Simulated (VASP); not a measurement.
Set up this calculation in VASP 6.6.1, as the native input.

```
Task                    : single point
Functional              : PBEsol
Potentials or basis     : VASP PAW PBE potentials, release 64 (Ac, N)
Cutoff                  : 520 eV
k mesh                  : 10 × 10 × 10
Occupations             : gaussian, width 0.05 eV
Spin                    : no spin polarisation
Dipole correction       : no
k mesh for the DOS      : 15 × 15 × 15
Occupations for the DOS : tetrahedron
Further INCAR settings  : ALGO = Fast; EDIFF = 1e-06
```

Crystal: Ac2N.

```
Ac N
1.0
     0.00000    3.29960    3.29960
     3.29960    0.00000    3.29960
     3.29960    3.29960    0.00000
Ac N
2 1
Direct
  0.25000 0.25000 0.25000
  0.75000 0.75000 0.75000
  0.00000 0.00000 0.00000
```

One way to write it, as run:

POSCAR

```
Ac2N
1.0
    0.0000000000      3.2996002506      3.2996002506
    3.2996002506      0.0000000000      3.2996002506
    3.2996002506      3.2996002506      0.0000000000
Ac N
2 1
Direct
    0.2500000000      0.2500000000      0.2500000000
    0.7500000000      0.7500000000      0.7500000000
    0.0000000000      0.0000000000      0.0000000000
```

INCAR.step1

```
SYSTEM = Ac2N
PREC     = Accurate       ! precision mode
ENCUT    = 520            ! plane-wave cutoff, eV
EDIFF    = 1E-6           ! SCF threshold, eV
ISMEAR   = 0              ! smearing method
SIGMA    = 0.05           ! smearing width, eV
LREAL    = .False.        ! projectors in reciprocal space
LASPH    = .True.         ! aspherical terms in the spheres
NELM     = 100            ! most SCF steps
ALGO     = Fast           ! electronic algorithm
ISIF     = 2              ! what is computed and relaxed
LWAVE    = .False.        ! write WAVECAR
LCHARG   = .True.         ! write CHGCAR
LMAXMIX  = 6              ! l up to which the mixer works
GGA      = PS             ! functional
NBANDS   = 20             ! bands
```

KPOINTS.step1

```
regular mesh
0
Gamma
  10 10 10
  0 0 0
```

INCAR.step2

```
SYSTEM = Ac2N
PREC     = Accurate       ! precision mode
ENCUT    = 520            ! plane-wave cutoff, eV
EDIFF    = 1E-6           ! SCF threshold, eV
ISMEAR   = -5             ! smearing method
SIGMA    = 0.05           ! smearing width, eV
LREAL    = .False.        ! projectors in reciprocal space
LASPH    = .True.         ! aspherical terms in the spheres
NELM     = 100            ! most SCF steps
ALGO     = Fast           ! electronic algorithm
ISIF     = 2              ! what is computed and relaxed
LWAVE    = .False.        ! write WAVECAR
LCHARG   = .False.        ! write CHGCAR
LMAXMIX  = 6              ! l up to which the mixer works
GGA      = PS             ! functional
LORBIT   = 11             ! projections on sites
NEDOS    = 2001           ! points of the DOS
ICHARG   = 11             ! starting density
```

KPOINTS.step2

```
regular mesh
0
Gamma
  15 15 15
  0 0 0
```

Potentials or basis: VASP PAW PBE potentials, release 64 (Ac, N).

Run with:

```bash
$ cat potpaw_PBE.64/Ac/POTCAR potpaw_PBE.64/N/POTCAR > POTCAR
$ cp INCAR.step1 INCAR
$ cp KPOINTS.step1 KPOINTS
$ mpirun -np 1 vasp_std > vasp.out
$ cp INCAR.step2 INCAR
$ cp KPOINTS.step2 KPOINTS
$ mpirun -np 1 vasp_std > vasp.out
```

Results of the run:

- Valence electrons inside the program's atomic spheres: Ac 8.59; N 3.51

It took 3.6 min on 1 thread of Intel(R) Xeon(R) 6975P-C (Granite Rapids), with other jobs on the host, peak memory 0.32 GiB.
